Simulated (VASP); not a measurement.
# C24N in VASP: notebook

C24N is run at these levels: PBE+D3(BJ); tasks: single point.

Everything below comes from runs of VASP 6.6.1. Logs are shortened: lines on timing, memory, paths and dates and some standing lists are left out, and cuts for length are marked.

## (1) The cell of the first run

The cell holds a slab with vacuum, 50 atoms: a = 5.030 Å, b = 7.114 Å, c = 24.398 Å, α = 90.00°, β = 90.00°, γ = 90.00°.

## (2) Single point, PBE+D3(BJ)

Input file INCAR:

```
SYSTEM = C24N
  PREC = Accurate
  ENCUT = 520
  EDIFF = 1E-6
  ISMEAR = 0
  SIGMA = 0.05
  LREAL = Auto
  LASPH = .True.
  NELM = 80
  ALGO = Normal
  ISIF = 2
  LWAVE = .False.
  LCHARG = .True.
  LDIPOL = .True.
  IDIPOL = 3
  DIPOL = 0.5 0.5 0.466
  GGA = PE
  IVDW = 12
  LELF = .True.
  LVHAR = .True.
  LVACPOTAV = .True.
  NBANDS = 132
```

Input file KPOINTS:

```
Automatic mesh
0
Gamma
  3 2 1
  0 0 0
```

Input file POSCAR:

```
C24N
1.0
    5.0301999808      0.0000000000      0.0000000000
    0.0000000000      7.1137770343      0.0000000000
    0.0000000000      0.0000000000     24.3983499760
C N
48 2
Direct
    0.2500000000      0.5000000000      0.3278910257
    0.2500000000      0.0000000000      0.3278910257
    0.7500000000      0.5000000000      0.3278910257
    0.7500000000      0.0000000000      0.3278910257
    0.5000000000      0.6250000000      0.3278910257
    0.5000000000      0.1250000000      0.3278910257
    0.0000000000      0.6250000000      0.3278910257
    0.0000000000      0.1250000000      0.3278910257
    0.5000000000      0.7500000000      0.3794334455
    0.5000000000      0.2500000000      0.3794334455
    0.0000000000      0.7500000000      0.3794334455
    0.0000000000      0.2500000000      0.3794334455
    0.7500000000      0.8750000000      0.3794334455
    0.7500000000      0.3750000000      0.3794334455
    0.2500000000      0.8750000000      0.3794334455
    0.2500000000      0.3750000000      0.3794334455
    0.7500000000      0.0000000000      0.4309758652
    0.7500000000      0.5000000000      0.4309758652
    0.2500000000      0.0000000000      0.4309758652
    0.2500000000      0.5000000000      0.4309758652
    0.0000000000      0.1250000000      0.4309758652
    0.0000000000      0.6250000000      0.4309758652
    0.5000000000      0.1250000000      0.4309758652
    0.5000000000      0.6250000000      0.4309758652
    0.0000003668      0.2505330347      0.4822614291
   -0.0000008805      0.7505821717      0.4822509239
    0.5000056770      0.2505642116      0.4822457105
    0.4999936234      0.7505598317      0.4822482231
    0.2499985113      0.3744209497      0.4822500348
    0.2499991108      0.8744653417      0.4822604842
    0.7500081106      0.3744396375      0.4822500883
    0.7499938511      0.8744382048      0.4822465814
    0.2499826502      0.5046163642      0.5353935782
    0.2499887261      0.0045910962      0.5354222646
    0.7499990205      0.5046189310      0.5353948787
    0.7500189372      0.0046234181      0.5354235683
    0.5000020247      0.6203863999      0.5353932631
    0.4999796610      0.1203717172      0.5354229800
    0.0000159367      0.6203846232      0.5353954409
    0.0000115529      0.1204054675      0.5354228803
    0.5000259954      0.7645789514      0.5790677662
    0.4999463933      0.2648435744      0.5790035066
    0.0000853216      0.7646365490      0.5790512256
   -0.0000840214      0.2646810009      0.5791063965
    0.7500491283      0.8601699842      0.5790155449
    0.7499779313      0.3604174217      0.5790716841
    0.2500862655      0.8603132197      0.5791044299
    0.2499100051      0.3603747895      0.5790508153
    0.5075824515      1.0887585468      0.7063809574
    0.7105060162      1.0303784930      0.7079521136
```

Potentials or basis: VASP PAW PBE potentials, release 64 (C, N).

The run is started by

```
cat potpaw_PBE.64/C/POTCAR potpaw_PBE.64/N/POTCAR > POTCAR
mpirun -np 1 vasp_std > vasp.out
```

OUTCAR:

```text
SYSTEM = C24N
   PREC = Accurate
   ENCUT = 520
   EDIFF = 1E-6
   ISMEAR = 0
   LREAL = Auto
   LASPH = .True.
   NELM = 80
   ISIF = 2
   GGA = PE
   IVDW = 12
 IVDW          = 12

 ion  position               nearest neighbor table
   1  0.250  0.500  0.328-   5 1.54   7 1.54  16 1.54
   2  0.250  0.000  0.328-   6 1.54   8 1.54  15 1.54
   3  0.750  0.500  0.328-   5 1.54   7 1.54  14 1.54
   4  0.750  0.000  0.328-   6 1.54   8 1.54  13 1.54
   5  0.500  0.625  0.328-   1 1.54   3 1.54   9 1.54
   6  0.500  0.125  0.328-   2 1.54   4 1.54  10 1.54
   7  0.000  0.625  0.328-   1 1.54   3 1.54  11 1.54
   8  0.000  0.125  0.328-   2 1.54   4 1.54  12 1.54
   9  0.500  0.750  0.379-  24 1.54  15 1.54  13 1.54   5 1.54
  10  0.500  0.250  0.379-  23 1.54  16 1.54  14 1.54   6 1.54
  11  0.000  0.750  0.379-  22 1.54  15 1.54  13 1.54   7 1.54
  12  0.000  0.250  0.379-  21 1.54  16 1.54  14 1.54   8 1.54
  13  0.750  0.875  0.379-  17 1.54  11 1.54   9 1.54   4 1.54
  14  0.750  0.375  0.379-  18 1.54  12 1.54  10 1.54   3 1.54
[... 24 lines left out ...]
  39  0.000  0.620  0.535-  43 1.48  33 1.50  35 1.50  26 1.59
  40  0.000  0.120  0.535-  44 1.48  36 1.50  34 1.50  25 1.59
  41  0.500  0.765  0.579-  45 1.43  47 1.43  37 1.48
  42  0.500  0.265  0.579-  48 1.43  46 1.43  38 1.48
  43  0.000  0.765  0.579-  45 1.43  47 1.43  39 1.48
  44  1.000  0.265  0.579-  46 1.43  48 1.43  40 1.48
  45  0.750  0.860  0.579-  43 1.43  41 1.43  36 1.48
  46  0.750  0.360  0.579-  42 1.43  44 1.43  35 1.48
  47  0.250  0.860  0.579-  41 1.43  43 1.43  34 1.48
  48  0.250  0.360  0.579-  42 1.43  44 1.43  33 1.48
  49  0.508  0.089  0.706-  50 1.10
  50  0.711  0.030  0.708-  49 1.10

  LATTYP: Found a simple orthorhombic cell.
 ALAT       =     5.0301999808
 B/A-ratio  =     1.4142135624
 C/A-ratio  =     4.8503737563

  Lattice vectors:

 A1 = (   5.0301999808,   0.0000000000,   0.0000000000)
 A2 = (   0.0000000000,   7.1137770343,   0.0000000000)
 A3 = (   0.0000000000,   0.0000000000,  24.3983499760)

Analysis of symmetry for initial positions (statically):
=====================================================================
 Subroutine PRICEL returns:
 Original cell was already a primitive cell.

 Routine SETGRP: Setting up the symmetry group for a
 simple orthorhombic supercell.

 Subroutine GETGRP returns: Found  1 space group operations
 (whereof  1 operations were pure point group operations)
 out of a pool of  8 trial point group operations.

The static configuration has the point symmetry C_1 .

Analysis of symmetry for dynamics (positions and initial velocities):
=====================================================================
 Subroutine PRICEL returns:
 Original cell was already a primitive cell.

 Routine SETGRP: Setting up the symmetry group for a
 simple orthorhombic supercell.

 Subroutine GETGRP returns: Found  1 space group operations
 (whereof  1 operations were pure point group operations)
 out of a pool of  8 trial point group operations.

The dynamic configuration has the point symmetry C_1 .

 Subroutine INISYM returns: Found  1 space group operations
 (whereof  1 operations are pure point group operations),
 and found     1 'primitive' translations

----------------------------------------------------------------------------------------

                                     Primitive cell

  volume of cell :     873.0638

  direct lattice vectors                    reciprocal lattice vectors
     5.030199981  0.000000000  0.000000000     0.198799253  0.000000000  0.000000000
     0.000000000  7.113777034  0.000000000     0.000000000  0.140572300  0.000000000
     0.000000000  0.000000000 24.398349976     0.000000000  0.000000000  0.040986378

  length of vectors
     5.030199981  7.113777034 24.398349976     0.198799253  0.140572300  0.040986378

  position of ions in fractional coordinates (direct lattice)
     0.250000000  0.500000000  0.327891026
     0.250000000  0.000000000  0.327891026
     0.750000000  0.500000000  0.327891026
     0.750000000  0.000000000  0.327891026
     0.500000000  0.625000000  0.327891026
     0.500000000  0.125000000  0.327891026
[... 42 lines left out ...]
     0.507582451  0.088758547  0.706380957
     0.710506016  0.030378493  0.707952114

  ion indices of the primitive-cell ions
   primitive index   ion index
                 1           1
                 2           2
                 3           3
                 4           4
                 5           5
                 6           6
[... 42 lines left out ...]
                49          49
                50          50

----------------------------------------------------------------------------------------

 KPOINTS: Automatic mesh

Automatic generation of k-mesh.
 Grid dimensions read from file:
 generate k-points for:    3    2    1

 Generating k-lattice:

[... 36 lines left out ...]
   LSORBIT =      F    spin-orbit coupling
   LASPH  =      T    aspherical Exc in radial PAW
   ENCUT  =  520.0 eV  38.22 Ry    6.18 a.u.   9.35 13.23 45.36*2*pi/ulx,y,z
   NELM   =     80;   NELMIN=  2; NELMDL= -5     # of ELM steps
   EDIFF  = 0.1E-05   stopping-criterion for ELM
   LREAL  =      T    real-space projection
   EDIFFG = 0.1E-04   stopping-criterion for IOM
   NSW    =      0    number of steps for IOM
   IBRION =     -1    ionic relax: 0-MD 1-quasi-New 2-CG
   NFREE  =      0    steps in history (QN), initial steepest desc. (CG)
   ISIF   =      2    stress and relaxation
   ISYM   =      2    0-nonsym 1-usesym 2-fastsym
   POTIM  = 0.5000    time-step for ionic-motion
   TEBEG  =    0.0;   TEEND  =   0.0 temperature during run
   PSTRESS=    0.0 pullay stress
   NELECT =     202.0000    total number of electrons
   NUPDOWN=      -1.0000    fix difference up-down
   EMIN   =  10.00;   EMAX   =-10.00  energy-range for DOS
   EFERMI =   0.00;   METHOD = LEGACY
   ISMEAR =     0;   SIGMA  =   0.05  broadening in eV -4-tet -1-fermi 0-gaus
   EFERMI_NEDOS =   21; number of points for ismear=-14 and -15
   IALGO  =     38    algorithm
   IMIX   =      4    mixing-type and parameters
     AMIX     =   0.40;   BMIX     =  1.00
     AMIX_MAG =   1.60;   BMIX_MAG =  1.00
  volume/ion in A,a.u.               =      17.46       117.83
  Fermi-wavevector in a.u.,A,eV,Ry     =   1.005024  1.899221 13.742894  1.010074
  Thomas-Fermi vector in A             =   2.137678
   LORBIT       =      0    0 simple, 1 ext, 2 COOP (PROOUT), +10 PAW based schemes
   GGA     = PE    functional components
   LHFCALC =     F    Hartree Fock is set to
   AEXX    =    0.0000 exact exchange contribution
   IVDW    =    12    specifies the selected vdW correction
   LEPSILON=     F    determine dielectric tensor
   LRPA    =     F    only Hartree local field effects (RPA)
 non-spin polarized calculation
 Gauss-broadening in eV      SIGMA  =   0.05
  energy-cutoff  :      520.00
  volume of cell :      873.06
 maximum number of plane-waves:     23602
 NGX is ok and might be reduce to    40

 dipolmoment           0.000000      0.000000      0.424075 electrons x Angstroem

 number of electron     202.0000019 magnetization

 dipolmoment           0.000000      0.000000     -0.131821 electrons x Angstroem

 Free energy of the ion-electron system (eV)
  ---------------------------------------------------
  ext. energy  EPLUGINS =         0.00000000
  ---------------------------------------------------
  free energy    TOTEN  =      -426.12159820 eV

  energy without entropy =     -426.10588774  energy(sigma->0) =     -426.11374297

 E-fermi :  -0.5634     XC(G=0):  -5.2647

 val. band max:       -0.6558746210   @ k =   0.0000   0.0000   0.0000
 cond. band min:      -0.5469875767   @ k =   0.3333   0.0000   0.0000
 fundamental gap:      0.1088870443
 Fermi energy:        -0.5633507841

 k-point     1 :       0.0000    0.0000    0.0000
  band No.  band energies     occupation
      1     -23.5541      2.00000
      2     -22.4339      2.00000
      3     -21.0586      2.00000
      4     -20.2627      2.00000
      5     -20.0615      2.00000
      6     -18.9368      2.00000
[... 105 lines left out ...]
    112       3.8966      0.00000
    113       4.3206      0.00000
[... 346 lines left out ...]
    112       5.1809      0.00000
    113       5.1820      0.00000
 [bands above 113 left out]

------------------------ aborting loop because EDIFF is reached ----------------------------------------

 Edisp (eV)   -7.65229

 E8    (eV) :    -2.2867

  FORCE on cell =-STRESS in cart. coord.  units (eV):
  Direction    XX          YY          ZZ          XY          YZ          ZX
  --------------------------------------------------------------------------------------
  -------------------------------------------------------------------------------------
  Total     -11.16336    22.57884    -8.40963    -0.67634    -0.02653     0.06061
  in kB     -20.48611    41.43489   -15.43269    -1.24117    -0.04868     0.11123
  external pressure =        1.84 kB  Pullay stress =        0.00 kB

 VOLUME and BASIS-vectors are now :
 -----------------------------------------------------------------------------
  energy-cutoff  :      520.00
  volume of cell :      873.06
      direct lattice vectors                 reciprocal lattice vectors
     5.030199981  0.000000000  0.000000000     0.198799253  0.000000000  0.000000000
     0.000000000  7.113777034  0.000000000     0.000000000  0.140572300  0.000000000
     0.000000000  0.000000000 24.398349976     0.000000000  0.000000000  0.040986378

 POSITION                                       TOTAL-FORCE (eV/Angst)
 -----------------------------------------------------------------------------------
      1.25755      3.55689      8.00000        -0.001351      4.565376      0.994479
      1.25755      0.00000      8.00000        -0.005072      4.564160      0.997916
      3.77265      3.55689      8.00000        -0.000343      4.566812      0.998863
      3.77265      0.00000      8.00000        -0.004511      4.563296      0.996881
      2.51510      4.44611      8.00000         0.000334     -4.562732      1.002003
      2.51510      0.88922      8.00000         0.004522     -4.558879      0.999856
[... 42 lines left out ...]
      2.55324      0.63141     17.23453        -1.597921      0.651755     -0.060820
      3.57399      0.21611     17.27286         1.598727     -0.650181      0.059071
 -----------------------------------------------------------------------------------
    total drift:                                0.001992     -0.025574      0.067941

  FREE ENERGIE OF THE ION-ELECTRON SYSTEM (eV)
  ---------------------------------------------------
  free  energy   TOTEN  =      -433.7738872329 eV

  energy  without entropy=     -433.7581767737  energy(sigma->0) =     -433.76603200

 vacuum level on the upper side and lower side of the slab         4.743         5.409
```

Wall time 28 min (1 thread of Intel Xeon Platinum 8488C (Sapphire Rapids), shared host); peak memory 0.92 GiB.

What came out:

```
Free energy                : -433.7739 eV
Largest force              : 4.675 eV/Å
Band gap on the k mesh     : zero (bands 101 and 102 overlap by 0.11 eV)
Dispersion energy per atom : -0.153 eV
```

Forces on the atoms (eV/Å):
```
C   -0.001  4.565  0.994
C   -0.005  4.564  0.998
C    0.000  4.567  0.999
C   -0.005  4.563  0.997
C    0.000 -4.563  1.002
C    0.005 -4.559  1.000
C    0.001 -4.561  0.997
C    0.005 -4.560  1.000
C    0.001  1.018 -1.124
C   -0.001  1.023 -1.121
C   -0.002  1.021 -1.118
C    0.002  1.022 -1.119
C    0.001 -1.027 -1.123
C   -0.002 -1.022 -1.125
C   -0.002 -1.026 -1.122
C    0.001 -1.025 -1.120
C    0.000  0.480  0.106
C    0.001  0.476  0.107
C    0.000  0.478  0.107
C   -0.001  0.476  0.105
C    0.000 -0.476  0.107
C    0.001 -0.474  0.105
C    0.000 -0.479  0.107
C   -0.001 -0.474  0.107
C    0.000 -0.001  0.002
C    0.000 -0.003  0.003
C    0.000 -0.003  0.005
C    0.000 -0.003  0.005
C    0.000  0.006 -0.003
C    0.000  0.005 -0.003
C    0.000  0.005 -0.003
C    0.000  0.005 -0.002
C    0.000  0.005 -0.008
C    0.000  0.005 -0.010
C    0.000  0.005 -0.010
C    0.000  0.005 -0.012
C    0.000 -0.005 -0.018
C    0.000 -0.005 -0.016
C    0.000 -0.005 -0.018
C    0.000 -0.005 -0.015
C    0.000 -0.012  0.031
C   -0.001 -0.014  0.031
C    0.001 -0.011  0.030
C    0.000 -0.011  0.031
C   -0.001  0.005  0.028
C    0.001  0.006  0.029
C   -0.001  0.007  0.029
C    0.001  0.007  0.028
N   -1.598  0.652 -0.061
N    1.599 -0.650  0.059
```

Caveat: the k points lie up to 0.44 Å⁻¹ apart; the standard files for N, O and F lose accuracy on very short bonds.

## (3) Single point, PBE+D3(BJ)

This run uses another cell than the first one.

Input file INCAR:

```
ALGO = Normal ; DIPOL = 0.5 0.5 0.448
EDIFF = 1E-6 ; ENCUT = 520
GGA = PE ; IDIPOL = 3
ISIF = 2 ; ISMEAR = 0
IVDW = 12 ; LASPH = T
LCHARG = F ; LDIPOL = T
LREAL = Auto ; LWAVE = F
NBANDS = 132 ; NELM = 80
PREC = Accurate ; SIGMA = 0.05
```

Input file KPOINTS:

```
k-points
0
Gamma
  3 2 1
```

Input file POSCAR:

```
C24N
1.0
    5.0301999808      0.0000000000      0.0000000000
    0.0000000000      7.1137770343      0.0000000000
    0.0000000000      0.0000000000     25.3877499760
C N
48 2
Direct
    0.2500000000      0.5000000000      0.3151126038
    0.2500000000      0.0000000000      0.3151126038
    0.7500000000      0.5000000000      0.3151126038
    0.7500000000      0.0000000000      0.3151126038
    0.5000000000      0.6250000000      0.3151126038
    0.5000000000      0.1250000000      0.3151126038
    0.0000000000      0.6250000000      0.3151126038
    0.0000000000      0.1250000000      0.3151126038
    0.5000000000      0.7500000000      0.3646463355
    0.5000000000      0.2500000000      0.3646463355
    0.0000000000      0.7500000000      0.3646463355
    0.0000000000      0.2500000000      0.3646463355
    0.7500000000      0.8750000000      0.3646463355
    0.7500000000      0.3750000000      0.3646463355
    0.2500000000      0.8750000000      0.3646463355
    0.2500000000      0.3750000000      0.3646463355
    0.7500000000      0.0000000000      0.4141800672
    0.7500000000      0.5000000000      0.4141800672
    0.2500000000      0.0000000000      0.4141800672
    0.2500000000      0.5000000000      0.4141800672
    0.0000000000      0.1250000000      0.4141800672
    0.0000000000      0.6250000000      0.4141800672
    0.5000000000      0.1250000000      0.4141800672
    0.5000000000      0.6250000000      0.4141800672
   -0.0000069448      0.2505224949      0.4634781698
    0.0000015369      0.7505611714      0.4634649326
    0.4999894459      0.2505988029      0.4634408442
    0.5000150481      0.7505600724      0.4634447819
    0.2499849519      0.3744399276      0.4634447819
    0.2500105541      0.8744011971      0.4634408442
    0.7499984631      0.3744388286      0.4634649326
    0.7500069448      0.8744775051      0.4634781698
    0.2500227725      0.5045829779      0.5145050441
    0.2499806807      0.0046512743      0.5145845577
    0.7499986747      0.5046463799      0.5145138409
    0.7499974875      0.0045814022      0.5145611107
    0.4999772275      0.6204170221      0.5145050441
    0.5000193193      0.1203487257      0.5145845577
    0.0000013253      0.6203536201      0.5145138409
    0.0000025125      0.1204185978      0.5145611107
    0.4999975232      0.7644427030      0.5565157286
    0.5001013547      0.2650447271      0.5563404090
   -0.0001468750      0.7645272828      0.5565230010
    0.0001152519      0.2647313554      0.5565625318
    0.7498847481      0.8602686446      0.5565625318
    0.7501468750      0.3604727172      0.5565230010
    0.2498986453      0.8599552729      0.5563404090
    0.2500024768      0.3605572970      0.5565157286
    0.3750000000      1.0625000000      0.6710510932
    0.3750000000      1.0625000000      0.7144747827
```

Potentials or basis: VASP PAW PBE potentials, release 64 (C, N).

The run is started by

```
cat potpaw_PBE.64/C/POTCAR potpaw_PBE.64/N/POTCAR > POTCAR
mpirun -np 1 vasp_std > vasp.out
```

It took 24 min on 1 thread of Intel Xeon Platinum 8488C (Sapphire Rapids), shared host; peak memory 0.92 GiB.

The run converged. Its results:

| Item | Value |
| --- | --- |
| Free energy | -433.7527 eV |
| Largest force | 4.672 eV/Å |
| Band gap on the k mesh | zero (bands 101 and 102 overlap by 0.11 eV) |
| Dispersion energy per atom | -0.153 eV |

Forces in eV/Å, atoms in the order of the input:
```
C   -0.002  4.562  1.006
C    0.010  4.561  1.000
C    0.001  4.558  0.993
C    0.012  4.562  0.999
C    0.002 -4.562  1.006
C   -0.010 -4.561  1.000
C   -0.001 -4.558  0.993
C   -0.012 -4.562  0.999
C   -0.003  1.016 -1.135
C    0.003  1.022 -1.128
C    0.004  1.023 -1.117
C   -0.005  1.020 -1.120
C    0.005 -1.020 -1.120
C   -0.004 -1.023 -1.117
C   -0.003 -1.022 -1.128
C    0.003 -1.016 -1.135
C    0.002  0.473  0.098
C    0.002  0.471  0.094
C   -0.001  0.480  0.107
C   -0.002  0.472  0.101
C   -0.002 -0.473  0.098
C   -0.002 -0.471  0.094
C    0.001 -0.480  0.107
C    0.002 -0.472  0.101
C    0.001 -0.007  0.006
C    0.000 -0.004  0.006
C   -0.001 -0.006  0.007
C    0.000 -0.006  0.005
C    0.000  0.006  0.005
C    0.001  0.006  0.007
C    0.000  0.004  0.006
C   -0.001  0.007  0.006
C    0.000  0.009 -0.017
C   -0.001  0.006 -0.012
C   -0.001  0.007 -0.011
C    0.001  0.006 -0.012
C    0.000 -0.009 -0.017
C    0.001 -0.006 -0.012
C    0.001 -0.007 -0.011
C   -0.001 -0.006 -0.012
C   -0.002 -0.007  0.036
C    0.001 -0.004  0.020
C    0.003 -0.011  0.033
C    0.001 -0.016  0.036
C   -0.001  0.016  0.036
C   -0.003  0.011  0.033
C   -0.001  0.004  0.020
C    0.002  0.007  0.036
N    0.000  0.000 -1.727
N    0.000  0.000  1.736
```

Levels at points of the mesh, in eV from the Fermi level:
| k point | band 99 | band 100 | band 101 | band 102 | band 103 | band 104 |
| --- | --- | --- | --- | --- | --- | --- |
| (0.00, 0.00, 0.00) | -0.19 | -0.18 | -0.09 | -0.09 | 0.07 | 0.09 |
| (0.00, 0.50, 0.00) | -0.35 | -0.34 | -0.30 | 0.10 | 0.10 | 0.10 |

Caveat: the k points lie up to 0.44 Å⁻¹ apart; the standard files for N, O and F lose accuracy on very short bonds.

The gap in the log of VASP goes by the Fermi energy; the results here count the filled bands.